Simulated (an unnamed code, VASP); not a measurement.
# HfO2 in VASP and in the unnamed code

The input INCAR:

```
PREC     = Accurate       # precision mode
ENCUT    = 520            # plane-wave cutoff, eV
EDIFF    = 1E-6           # SCF threshold, eV
ISMEAR   = 0              # smearing method
SIGMA    = 0.1            # smearing width, eV
LREAL    = False          # projectors in reciprocal space
LASPH    = True           # aspherical terms in the spheres
NELM     = 120            # most SCF steps
ALGO     = Normal         # electronic algorithm
ISIF     = 2              # what is computed and relaxed
LWAVE    = False          # write WAVECAR
LCHARG   = False          # write CHGCAR
LDIPOL   = True         
IDIPOL   = 3            
DIPOL    = 0.5 0.5 0.500
GGA      = PE             # functional
IVDW     = 12             # dispersion correction
NBANDS   = 18             # bands
GGA_COMPAT= False        
NELMDL   = -8
```

File KPOINTS:

```
regular mesh
0
Gamma
  6 6 1
```

File POSCAR:

```
HfO2
1.0
    3.0836300000      0.0000000000      0.0000000000
   -1.5418150000      2.6705019159      0.0000000000
    0.0000000000      0.0000000000     32.0000000000
Hf O
1 2
Direct
    0.0000000000      0.0000000000      0.5000000000
    0.3333333333      0.6666666667      0.5452340476
    0.3333333333      0.6666666667      0.4547659524
```

Input for the unnamed code:

```yaml
crystal:
  lattice:
    - [3.08363, 0.0, 0.0]
    - [-1.541815, 2.6705019159, 0.0]
    - [0.0, 0.0, 32.0]
  atoms:
    - { symbol: Hf, position: [0.0, 0.0, 0.5] }
    - { symbol: O, position: [0.3333333333, 0.6666666667, 0.5452340476] }
    - { symbol: O, position: [0.3333333333, 0.6666666667, 0.4547659524] }
  periodic: [true, true, false]
basis:
  ecutwfc: 420
kpoints:
  mp_grid: { grid: [6, 6, 1] }
hamiltonian:
  xc: pbe
  pseudopotentials: { kind: paw, paw: { folder: soft_1 } }
  dispersion: d3bj
scf:
  occupations: { method: gaussian, width: 0.1 }
output:
  forces: true
  stress: true
  eigenvalues: true
```

Alike in both runs: task single point; functional PBE; dispersion D3(BJ); k mesh 6 × 6 × 1; occupations gaussian, width 0.1 eV; no spin polarisation.

|  | VASP | unnamed code |
| --- | --- | --- |
| version | VASP 6.6.1 | unnamed code |
| potentials or method | VASP PAW PBE potentials, release 64 (Hf_pv, O), cutoff 520 eV | scalar-relativistic, plane waves, PAW |
| valence electrons in the cell | 22 | 38 |

|  | VASP | unnamed code | unnamed code less VASP |
| --- | --- | --- | --- |
| gap on the k mesh at the Fermi level (eV) | 1.90 | 1.92 | +0.020 |
| least direct gap on the mesh (eV) | 1.99 | 2.01 | +0.028 |
| rms of the force components (eV/Å) | 2.424 | 2.373 | -0.0504 |

Atom by atom the forces differ by 0.050 eV/Å (rms over components). VASP's potentials hold 22 valence electrons a cell and the unnamed code's 38, so a difference there can come from the potentials and not from the codes.

Spin-orbit coupling is off throughout.

Time and hardware:

- unnamed code: 9.8 s of wall time on 1 thread of an Arm Neoverse N1, started by `dft run input.yaml --threads 1 --pin off --max-ram 3072MiB --backend cpu --events-out ev --progress --plain --runs-dir out`.

Each run was timed once on a shared host, so it is rough. A run may also have computed things that aren't shown. The unnamed code was a development build. These times show the scale of the cost.
